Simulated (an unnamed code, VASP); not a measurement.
**MgSiSe3 in VASP and in the unnamed code**

```
CELL_PARAMETERS angstrom
3.16358 1.82650 5.15460
-3.16358 1.82650 5.15460
0.00000 -3.65299 5.15460
ATOMIC_POSITIONS crystal
Mg 0.75000 0.75000 0.75000
Mg 0.25000 0.25000 0.25000
Si 0.50000 0.50000 0.50000
Si 0.00000 0.00000 0.00000
Se 0.22500 0.27500 0.75000
Se 0.27500 0.75000 0.22500
Se 0.77500 0.72500 0.25000
Se 0.25000 0.77500 0.72500
Se 0.72500 0.25000 0.77500
Se 0.75000 0.22500 0.27500
```

Alike in both runs: task relaxation of cell and atoms; functional PBE; k mesh 3 × 3 × 3; occupations gaussian, width 0.1 eV; no spin polarisation.

```csv
,VASP,unnamed code
version,VASP 6.6.1,unnamed code
potentials or method,"VASP PAW PBE potentials, release 64 (Mg, Si, Se), cutoff 600 eV","scalar-relativistic, plane waves, PAW"
valence electrons in the cell,48,124
```

The unnamed code gave:

- gap on the k mesh at the Fermi level, each at its own relaxed structure (eV): 0.36
- relaxed volume (Å³/atom): 21.46
- relaxed length of the cell vector where the two differ most in proportion (Å): 6.675

Estimate VASP's values.

gap on the k mesh at the Fermi level, each at its own relaxed structure (eV): 0.37; relaxed volume (Å³/atom): 21.44; relaxed length of the cell vector where the two differ most in proportion (Å): 6.667.

VASP's potentials hold 48 valence electrons a cell and the unnamed code's 124, so a difference there can come from the potentials and not from the codes.

Noted on VASP's run: the volume moved by over 15 %.

Run times:

- unnamed code: 55 s of wall time on 1 thread of an Arm Neoverse V2, started by `dft run input.yaml --threads 1 --pin off --max-ram 2560MiB --backend cpu --events-out ev --progress --plain --runs-dir out`.

Each time is that of a single run on a shared host, so it is rough. The unnamed code's time covers its whole relaxation, of 8 steps. The unnamed code was a development build.
